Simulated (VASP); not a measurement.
Set up this calculation in VASP 6.6.1, as the native input.

```
Task                               : single point
Functional                         : PBE0
Potentials or basis                : VASP PAW PBE potentials, release 64 (Si, C)
Cutoff                             : 520 eV
k mesh                             : 8 × 8 × 8
Occupations                        : gaussian, width 0.01 eV
Spin                               : no spin polarisation
Dipole correction                  : no
Grid for exact exchange (PRECFOCK) : Normal
Further INCAR settings             : ALGO = Normal; EDIFF = 1e-06; NBANDS = 11
Share of exact exchange            : 0.25
```

Crystal: SiC.

```xyz
2
Lattice="0.0000 2.1781 2.1781 2.1781 0.0000 2.1781 2.1781 2.1781 0.0000" Properties=species:S:1:pos:R:3 pbc="T T T"
Si    0.0000    0.0000    0.0000
C     1.0890    1.0890    1.0890
```

The input as run:

POSCAR

```
SiC
1.0
    0.0000000000      2.1780523469      2.1780523469
    2.1780523469      0.0000000000      2.1780523469
    2.1780523469      2.1780523469      0.0000000000
Si C
1 1
Direct
    0.0000000000      0.0000000000      0.0000000000
    0.2500000000      0.2500000000      0.2500000000
```

INCAR.step1

```
SYSTEM = SiC
ALGO     = Normal         ! electronic algorithm
EDIFF    = 1E-5           ! SCF threshold, eV
ENCUT    = 520            ! plane-wave cutoff, eV
GGA      = PE             ! functional
ISIF     = 2              ! what is computed and relaxed
ISMEAR   = 0              ! smearing method
LASPH    = .True.         ! aspherical terms in the spheres
LREAL    = .False.        ! projectors in reciprocal space
LWAVE    = .True.         ! write WAVECAR
NBANDS   = 11             ! bands
NELM     = 100            ! most SCF steps
PREC     = Accurate       ! precision mode
SIGMA    = 0.01           ! smearing width, eV
```

INCAR.step2

```
SYSTEM = SiC
AEXX     = 0.25           ! exact-exchange fraction
ALGO     = Normal         ! electronic algorithm
EDIFF    = 1E-6           ! SCF threshold, eV
ENCUT    = 520            ! plane-wave cutoff, eV
GGA      = PE             ! functional
ISIF     = 2              ! what is computed and relaxed
ISMEAR   = 0              ! smearing method
ISTART   = 1            
LASPH    = .True.         ! aspherical terms in the spheres
LCHARG   = .True.         ! write CHGCAR
LELF     = .True.         ! ELF
LHFCALC  = .True.         ! exact exchange
LREAL    = .False.        ! projectors in reciprocal space
LVHAR    = .True.       
LWAVE    = .False.        ! write WAVECAR
NBANDS   = 11             ! bands
NELM     = 100            ! most SCF steps
PREC     = Accurate       ! precision mode
PRECFOCK = Normal       
SIGMA    = 0.01           ! smearing width, eV
```

KPOINTS

```
k-points
0
Gamma
  8 8 8
  0 0 0
```

Potentials or basis: VASP PAW PBE potentials, release 64 (Si, C).

Run with:

```bash
$ cat potpaw_PBE.64/Si/POTCAR potpaw_PBE.64/C/POTCAR > POTCAR
$ cp INCAR.step1 INCAR
$ mpirun -np 1 vasp_std > vasp.out
$ cp INCAR.step2 INCAR
$ mpirun -np 1 vasp_std > vasp.out
```

It gave:

* Pressure: -1.7 GPa
* Band gap on the k mesh: 2.96 eV (least direct gap 6.48 eV)

Caveat: the PAW data sets were made with another functional, which shifts forces and pressure a little.

Run time: 24 min on 1 thread of Intel(R) Xeon(R) Processor (Emerald Rapids), on a shared host, peak memory 0.15 GiB.
